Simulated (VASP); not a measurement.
# MgSe (R3m) in VASP: a series of runs

MgSe is run at these levels: PBE; tasks: single point.

All numbers are computed with VASP 6.6.1; they aren't measurements. Logs are shortened: lines on timing, memory, paths and dates and some standing lists are left out, and cuts for length are marked.

### Step 1. The cell of the first run

Symmetry: R3m, No. 160, trigonal system. Conventional cell: a = 4.163 Å, b = 4.163 Å, c = 10.379 Å, α = 90.00°, β = 90.00°, γ = 120.00°. Within 3.4 Å of Mg (site symmetry 3m) lie 4 Se at 2.56 to 2.57 Å. Se (site symmetry 3m) has 4 Mg at 2.56 to 2.57 Å within 3.4 Å.

### Step 2. Single point, PBE (epitaxial 111 strain -1.0%)

INCAR

```
PREC = Accurate ; ENCUT = 600
EDIFF = 1E-6 ; ISMEAR = 0
SIGMA = 0.01 ; LREAL = F
LASPH = T ; NELM = 120
ALGO = Normal ; ISIF = 2
LWAVE = F ; LCHARG = F
GGA = PE ; NBANDS = 11
GGA_COMPAT = F
```

KPOINTS

```
Automatic mesh
0
Gamma
  4 4 4
```

POSCAR

```
MgSe
1.0
    0.0349227094      2.9787287807      2.9787287807
    2.9787287807      0.0349227094      2.9787287807
    2.9787287807      2.9787287807      0.0349227094
Mg Se
1 1
Direct
    0.0011017128      0.0011017128      0.0011017128
    0.2488982872      0.2488982872      0.2488982872
```

Potentials or basis: VASP PAW PBE potentials, release 64 (Mg, Se).

The run is started by

```bash
cat potpaw_PBE.64/Mg/POTCAR potpaw_PBE.64/Se/POTCAR > POTCAR
mpirun -np 1 vasp_std > vasp.out
```

OUTCAR:

```text
PREC = Accurate
   ENCUT = 600
   EDIFF = 1E-6
   ISMEAR = 0
   LREAL = F
   LASPH = T
   NELM = 120
   ISIF = 2
   GGA = PE

 ion  position               nearest neighbor table
   1  0.001  0.001  0.001-   2 2.56   2 2.56   2 2.56   2 2.57
   2  0.249  0.249  0.249-   1 2.56   1 2.56   1 2.56   1 2.57

  LATTYP: Found a trigonal (rhomboedric) cell.
 ALAT       =     4.2127033949
 COS(alpha) =     0.5116888647

  Lattice vectors:

 A1 = (   0.0349227094,   2.9787287807,   2.9787287807)
 A2 = (   2.9787287807,   0.0349227094,   2.9787287807)
 A3 = (   2.9787287807,   2.9787287807,   0.0349227094)

Analysis of symmetry for initial positions (statically):
=====================================================================
 Subroutine PRICEL returns:
 Original cell was already a primitive cell.

 Routine SETGRP: Setting up the symmetry group for a
 trigonal (rhombohedral) supercell.

 Subroutine GETGRP returns: Found  6 space group operations
 (whereof  6 operations were pure point group operations)
 out of a pool of 12 trial point group operations.

The static configuration has the point symmetry C_3v.

Analysis of symmetry for dynamics (positions and initial velocities):
=====================================================================
 Subroutine PRICEL returns:
 Original cell was already a primitive cell.

 Routine SETGRP: Setting up the symmetry group for a
 trigonal (rhombohedral) supercell.

 Subroutine GETGRP returns: Found  6 space group operations
 (whereof  6 operations were pure point group operations)
 out of a pool of 12 trial point group operations.

The dynamic configuration has the point symmetry C_3v.

 Subroutine INISYM returns: Found  6 space group operations
 (whereof  6 operations are pure point group operations),
 and found     1 'primitive' translations

----------------------------------------------------------------------------------------

                                     Primitive cell

  volume of cell :      51.9299

  direct lattice vectors                    reciprocal lattice vectors
     0.034922709  2.978728781  2.978728781    -0.170837995  0.168858295  0.168858295
     2.978728781  0.034922709  2.978728781     0.168858295 -0.170837995  0.168858295
     2.978728781  2.978728781  0.034922709     0.168858295  0.168858295 -0.170837995

  length of vectors
     4.212703395  4.212703395  4.212703395     0.293618576  0.293618576  0.293618576
[... 75 lines left out ...]
   ISIF   =      2    stress and relaxation
   ISYM   =      2    0-nonsym 1-usesym 2-fastsym
   POTIM  = 0.5000    time-step for ionic-motion
   TEBEG  =    0.0;   TEEND  =   0.0 temperature during run
   PSTRESS=    0.0 pullay stress
   NELECT =       8.0000    total number of electrons
   NUPDOWN=      -1.0000    fix difference up-down
   EMIN   =  10.00;   EMAX   =-10.00  energy-range for DOS
   EFERMI =   0.00;   METHOD = LEGACY
   ISMEAR =     0;   SIGMA  =   0.01  broadening in eV -4-tet -1-fermi 0-gaus
   EFERMI_NEDOS =   21; number of points for ismear=-14 and -15
   IALGO  =     38    algorithm
   IMIX   =      4    mixing-type and parameters
     AMIX     =   0.40;   BMIX     =  1.00
     AMIX_MAG =   1.60;   BMIX_MAG =  1.00
  volume/ion in A,a.u.               =      25.96       175.22
  Fermi-wavevector in a.u.,A,eV,Ry     =   0.877605  1.658432 10.479070  0.770190
  Thomas-Fermi vector in A             =   1.997576
   LORBIT       =      0    0 simple, 1 ext, 2 COOP (PROOUT), +10 PAW based schemes
   GGA     = PE    functional components
   LHFCALC =     F    Hartree Fock is set to
   AEXX    =    0.0000 exact exchange contribution
   IVDW    =     0    specifies the selected vdW correction
   LEPSILON=     F    determine dielectric tensor
   LRPA    =     F    only Hartree local field effects (RPA)
 non-spin polarized calculation
 Gauss-broadening in eV      SIGMA  =   0.01
  energy-cutoff  :      600.00
  volume of cell :       51.93
 maximum number of plane-waves:      1753
 NGX is ok and might be reduce to    36
   NGX = 17   NGY = 17   NGZ = 17

 number of electron       8.0000000 magnetization

 Free energy of the ion-electron system (eV)
  ---------------------------------------------------
  ext. energy  EPLUGINS =         0.00000000
  ---------------------------------------------------
  free energy    TOTEN  =        -7.48652802 eV

  energy without entropy =       -7.48652802  energy(sigma->0) =       -7.48652802

 E-fermi :   0.8455     XC(G=0):  -8.2227

 val. band max:        0.7960468806   @ k =   0.0000   0.0000   0.0000
 cond. band min:       3.4421261435   @ k =   0.0000   0.0000   0.0000
 fundamental gap:      2.6460792629
 Fermi energy:         0.8455352464

 k-point     1 :       0.0000    0.0000    0.0000
  band No.  band energies     occupation
      1     -10.8796      2.00000
      2       0.6854      2.00000
      3       0.7960      2.00000
      4       0.7960      2.00000
      5       3.4421      0.00000
      6       7.7547      0.00000
      7       7.9670      0.00000
      8       7.9670      0.00000
      9      11.0681      0.00000
     10      11.0681      0.00000
     11      12.5003      0.00000
[... 155 lines left out ...]
 k-point    13 :       0.5000    0.5000    0.5000
  band No.  band energies     occupation
      1     -10.3285      2.00000
      2      -2.5268      2.00000
      3       0.4475      2.00000
      4       0.4475      2.00000
      5       5.0947      0.00000
      6       7.7930      0.00000
      7       7.7930      0.00000
      8       8.9875      0.00000
      9      12.3834      0.00000
     10      13.4990      0.00000
     11      13.4990      0.00000

------------------------ aborting loop because EDIFF is reached ----------------------------------------

  FORCE on cell =-STRESS in cart. coord.  units (eV):
  Direction    XX          YY          ZZ          XY          YZ          ZX
  --------------------------------------------------------------------------------------
  -------------------------------------------------------------------------------------
  Total        0.5960864      0.5960864      0.5960864     -0.0963822     -0.0963822     -0.0963822
  in kB       18.3908607     18.3908607     18.3908607     -2.9736499     -2.9736499     -2.9736499
  external PRESSURE =      18.3908607 kB  Pullay stress =       0.0000000 kB

 VOLUME and BASIS-vectors are now :
 -----------------------------------------------------------------------------
  energy-cutoff  :      600.00
  volume of cell :       51.93
      direct lattice vectors                 reciprocal lattice vectors
     0.034922709  2.978728781  2.978728781    -0.170837995  0.168858295  0.168858295
     2.978728781  0.034922709  2.978728781     0.168858295 -0.170837995  0.168858295
     2.978728781  2.978728781  0.034922709     0.168858295  0.168858295 -0.170837995

 POSITION                                       TOTAL-FORCE (eV/Angst)
 -----------------------------------------------------------------------------------
      0.00660      0.00660      0.00660         0.002004      0.002004      0.002004
      1.49149      1.49149      1.49149        -0.002004     -0.002004     -0.002004
 -----------------------------------------------------------------------------------
    total drift:                                0.000004      0.000004      0.000004

  FREE ENERGIE OF THE ION-ELECTRON SYSTEM (eV)
  ---------------------------------------------------
  free  energy   TOTEN  =        -7.4865280185 eV

  energy  without entropy=       -7.4865280185  energy(sigma->0) =       -7.48652802
```

OSZICAR:

```text
N       E                     dE             d eps       ncg     rms          rms(c)
DAV:   1     0.288113910033E+02    0.28811E+02   -0.36704E+03   286   0.646E+02
DAV:   2    -0.570889934094E+01   -0.34520E+02   -0.33420E+02   352   0.996E+01
DAV:   3    -0.783036892929E+01   -0.21215E+01   -0.21171E+01   348   0.272E+01
DAV:   4    -0.784547952583E+01   -0.15111E-01   -0.15110E-01   331   0.272E+00
DAV:   5    -0.784561070188E+01   -0.13118E-03   -0.13118E-03   333   0.254E-01    0.302E+00
DAV:   6    -0.751735778036E+01    0.32825E+00   -0.66152E-01   322   0.293E+00    0.184E+00
DAV:   7    -0.748092686492E+01    0.36431E-01   -0.26573E-01   328   0.200E+00    0.103E+00
DAV:   8    -0.748666235062E+01   -0.57355E-02   -0.14774E-02   325   0.644E-01    0.381E-01
DAV:   9    -0.748640079722E+01    0.26155E-03   -0.56018E-04   337   0.115E-01    0.195E-01
DAV:  10    -0.748651449001E+01   -0.11369E-03   -0.50246E-04   322   0.960E-02    0.265E-02
DAV:  11    -0.748652620383E+01   -0.11714E-04   -0.56259E-05   340   0.301E-02    0.270E-02
DAV:  12    -0.748652791191E+01   -0.17081E-05   -0.66202E-06   334   0.113E-02    0.147E-03
DAV:  13    -0.748652801846E+01   -0.10655E-06   -0.14238E-07   234   0.206E-03
   1 F= -.74865280E+01 E0= -.74865280E+01  d E =-.407356E-14
```

stdout:

```text
POSCAR found type information on POSCAR MgSe
 POSCAR found :  2 types and       2 ions
 scaLAPACK will be used
 LDA part: xc-table for (Slater+PW92), standard interpolation
 POSCAR, INCAR and KPOINTS ok, starting setup
 FFT: planning ... GRIDC
 FFT: planning ... GRID_SOFT
 FFT: planning ... GRID
 WAVECAR not read
 entering main loop
```

Wall time 6.2 s (1 thread of Intel Xeon 6975P-C (Granite Rapids), shared host); peak memory 0.2 GiB.

Results:

| Property | Result |
| --- | --- |
| Free energy | -7.4865 eV |
| Pressure | 1.8 GPa |
| Largest force | 0.003 eV/Å |
| Band gap on the k mesh | 2.65 eV, direct |

Forces in eV/Å, atoms in the order of the input:
```
Mg   0.002  0.002  0.002
Se  -0.002 -0.002 -0.002
```

Caveat: the k points lie up to 0.46 Å⁻¹ apart; the cell differs from its parent crystal (epitaxial 111 strain -1.0%).

### Step 3. Single point, PBE (epitaxial 111 strain +1.0%)

INCAR

```
  PREC = Accurate
  ENCUT = 600
  EDIFF = 1E-6
  ISMEAR = 0
  SIGMA = 0.01
  LREAL = False
  LASPH = True
  NELM = 120
  ALGO = Normal
  ISIF = 2
  LWAVE = False
  LCHARG = False
  GGA = PE
  NBANDS = 11
  GGA_COMPAT = False
```

KPOINTS

```
regular mesh
0
Gamma
  4 4 4
```

POSCAR

```
MgSe
1.0
   -0.0347430731      2.9685338280      2.9685338280
    2.9685338280     -0.0347430731      2.9685338280
    2.9685338280      2.9685338280     -0.0347430731
Mg Se
1 1
Direct
   -0.0010725456     -0.0010725456     -0.0010725456
    0.2510725456      0.2510725456      0.2510725456
```

Potentials or basis: VASP PAW PBE potentials, release 64 (Mg, Se).

The run is started by

```bash
cat potpaw_PBE.64/Mg/POTCAR potpaw_PBE.64/Se/POTCAR > POTCAR
mpirun -np 1 vasp_std > vasp.out
```

OUTCAR:

```text
PREC = Accurate
   ENCUT = 600
   EDIFF = 1E-6
   ISMEAR = 0
   LREAL = False
   LASPH = True
   NELM = 120
   ISIF = 2
   GGA = PE

 ion  position               nearest neighbor table
   1  0.999  0.999  0.999-   2 2.58   2 2.59   2 2.59   2 2.59
   2  0.251  0.251  0.251-   1 2.58   1 2.59   1 2.59   1 2.59

  LATTYP: Found a trigonal (rhomboedric) cell.
 ALAT       =     4.1982845612
 COS(alpha) =     0.4882627771

  Lattice vectors:

 A1 = (  -0.0347430731,   2.9685338280,   2.9685338280)
 A2 = (   2.9685338280,  -0.0347430731,   2.9685338280)
 A3 = (   2.9685338280,   2.9685338280,  -0.0347430731)

Analysis of symmetry for initial positions (statically):
=====================================================================
 Subroutine PRICEL returns:
 Original cell was already a primitive cell.

 Routine SETGRP: Setting up the symmetry group for a
 trigonal (rhombohedral) supercell.

 Subroutine GETGRP returns: Found  6 space group operations
 (whereof  6 operations were pure point group operations)
 out of a pool of 12 trial point group operations.

The static configuration has the point symmetry C_3v.

Analysis of symmetry for dynamics (positions and initial velocities):
=====================================================================
 Subroutine PRICEL returns:
 Original cell was already a primitive cell.

 Routine SETGRP: Setting up the symmetry group for a
 trigonal (rhombohedral) supercell.

 Subroutine GETGRP returns: Found  6 space group operations
 (whereof  6 operations were pure point group operations)
 out of a pool of 12 trial point group operations.

The dynamic configuration has the point symmetry C_3v.

 Subroutine INISYM returns: Found  6 space group operations
 (whereof  6 operations are pure point group operations),
 and found     1 'primitive' translations

----------------------------------------------------------------------------------------

[... 107 lines left out ...]
   AEXX    =    0.0000 exact exchange contribution
   IVDW    =     0    specifies the selected vdW correction
   LEPSILON=     F    determine dielectric tensor
   LRPA    =     F    only Hartree local field effects (RPA)
 non-spin polarized calculation
 Gauss-broadening in eV      SIGMA  =   0.01
  energy-cutoff  :      600.00
  volume of cell :       53.24
 maximum number of plane-waves:      1807
 NGX is ok and might be reduce to    36
   NGX = 17   NGY = 17   NGZ = 17

 number of electron       8.0000000 magnetization

 Free energy of the ion-electron system (eV)
  ---------------------------------------------------
  ext. energy  EPLUGINS =         0.00000000
  ---------------------------------------------------
  free energy    TOTEN  =        -7.49639368 eV

  energy without entropy =       -7.49639368  energy(sigma->0) =       -7.49639368

 E-fermi :   0.7865     XC(G=0):  -8.1288

 val. band max:        0.6792288980   @ k =   0.0000   0.0000   0.0000
 cond. band min:       3.1889754882   @ k =   0.0000   0.0000   0.0000
 fundamental gap:      2.5097465902
 Fermi energy:         0.7865064494

 k-point     1 :       0.0000    0.0000    0.0000
  band No.  band energies     occupation
      1     -10.9468      2.00000
      2       0.5803      2.00000
      3       0.5803      2.00000
      4       0.6792      2.00000
      5       3.1890      0.00000
      6       7.6154      0.00000
      7       7.6154      0.00000
      8       7.8299      0.00000
      9      10.8607      0.00000
     10      10.8607      0.00000
     11      12.1850      0.00000
[... 155 lines left out ...]
 k-point    13 :       0.5000    0.5000    0.5000
  band No.  band energies     occupation
      1     -10.3823      2.00000
      2      -2.5199      2.00000
      3       0.1958      2.00000
      4       0.1958      2.00000
      5       4.7106      0.00000
      6       7.4259      0.00000
      7       7.4259      0.00000
      8       8.7317      0.00000
      9      12.1230      0.00000
     10      13.4245      0.00000
     11      13.4245      0.00000

------------------------ aborting loop because EDIFF is reached ----------------------------------------

  FORCE on cell =-STRESS in cart. coord.  units (eV):
  Direction    XX          YY          ZZ          XY          YZ          ZX
  --------------------------------------------------------------------------------------
  -------------------------------------------------------------------------------------
  Total        0.1970611      0.1970611      0.1970611      0.0954110      0.0954110      0.0954110
  in kB        5.9305858      5.9305858      5.9305858      2.8714092      2.8714092      2.8714092
  external PRESSURE =       5.9305858 kB  Pullay stress =       0.0000000 kB

 VOLUME and BASIS-vectors are now :
 -----------------------------------------------------------------------------
  energy-cutoff  :      600.00
  volume of cell :       53.24
      direct lattice vectors                 reciprocal lattice vectors
    -0.034743073  2.968533828  2.968533828    -0.165504829  0.167464801  0.167464801
     2.968533828 -0.034743073  2.968533828     0.167464801 -0.165504829  0.167464801
     2.968533828  2.968533828 -0.034743073     0.167464801  0.167464801 -0.165504829

 POSITION                                       TOTAL-FORCE (eV/Angst)
 -----------------------------------------------------------------------------------
      5.89599      5.89599      5.89599        -0.002475     -0.002475     -0.002475
      1.48191      1.48191      1.48191         0.002475      0.002475      0.002475
 -----------------------------------------------------------------------------------
    total drift:                               -0.000021     -0.000021     -0.000021

  FREE ENERGIE OF THE ION-ELECTRON SYSTEM (eV)
  ---------------------------------------------------
  free  energy   TOTEN  =        -7.4963936794 eV

  energy  without entropy=       -7.4963936794  energy(sigma->0) =       -7.49639368
```

Wall time 6.3 s (1 thread of Intel Xeon 6975P-C (Granite Rapids), shared host); peak memory 0.2 GiB.

What came out:

```
Free energy            : -7.4964 eV
Pressure               : 0.6 GPa
Largest force          : 0.004 eV/Å
Band gap on the k mesh : 2.51 eV, direct
```

Forces on the atoms (eV/Å):
```
Mg  -0.002 -0.002 -0.002
Se   0.002  0.002  0.002
```

Stress tensor (GPa, compression positive):
```
0.59 0.29 0.29
0.29 0.59 0.29
0.29 0.29 0.59
```

Levels at points of the mesh, in eV from the valence-band top:
```tsv
k point	band 1	band 2	band 3	band 4	band 5	band 6	band 7	band 8
(0.00, 0.00, 0.00)	-11.63	-0.10	-0.10	0.00	2.51	6.94	6.94	7.15
(0.50, 0.00, 0.00)	-11.09	-3.24	-0.44	-0.38	4.13	6.82	6.92	8.06
(0.50, 0.50, 0.00)	-10.91	-2.97	-1.21	-1.11	3.37	4.80	10.50	11.09
(0.50, 0.50, 0.50)	-11.06	-3.20	-0.48	-0.48	4.03	6.75	6.75	8.05
```

Caveat: the k points lie up to 0.45 Å⁻¹ apart; the cell differs from its parent crystal (epitaxial 111 strain +1.0%).
